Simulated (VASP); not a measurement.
A run of VASP 6.6.1 is set up as follows.

The input INCAR:

```
PREC = Accurate
ENCUT = 500
EDIFF = 1E-6
ISMEAR = 0
SIGMA = 0.2
LREAL = F
LASPH = T
NELM = 120
ALGO = Normal
ISIF = 2
LWAVE = F
LCHARG = F
GGA = PE
NBANDS = 23
GGA_COMPAT = F
```

Contents of KPOINTS:

```
Automatic mesh
0
Gamma
  4 4 4
```

POSCAR

```
Rb2Ge
1.0
    0.0000000000      4.1723385067      4.1723385067
    4.1723385067      0.0000000000      4.1723385067
    4.1723385067      4.1723385067      0.0000000000
Rb Ge
2 1
Direct
    0.2500000000      0.2500000000      0.2500000000
    0.5000000000      0.5000000000      0.5000000000
    0.7500000000      0.7500000000      0.7500000000
```

Potentials or basis: VASP PAW PBE potentials, release 64 (Rb_sv, Ge_d).

Run with:

```bash
$ cat potpaw_PBE.64/Rb_sv/POTCAR potpaw_PBE.64/Ge_d/POTCAR > POTCAR
$ mpirun -np 1 vasp_std > vasp.out
```

What does it give for the pressure?

0.3 GPa.

Estimate the band gap on the k mesh.

zero (bands 16 and 17 overlap by 0.27 eV).

Cost: the PBE single point behind this (3 atoms in its input) took 43 s (wall time) on one MPI rank of Intel Xeon 8481C. The host was shared, so the time is rough.
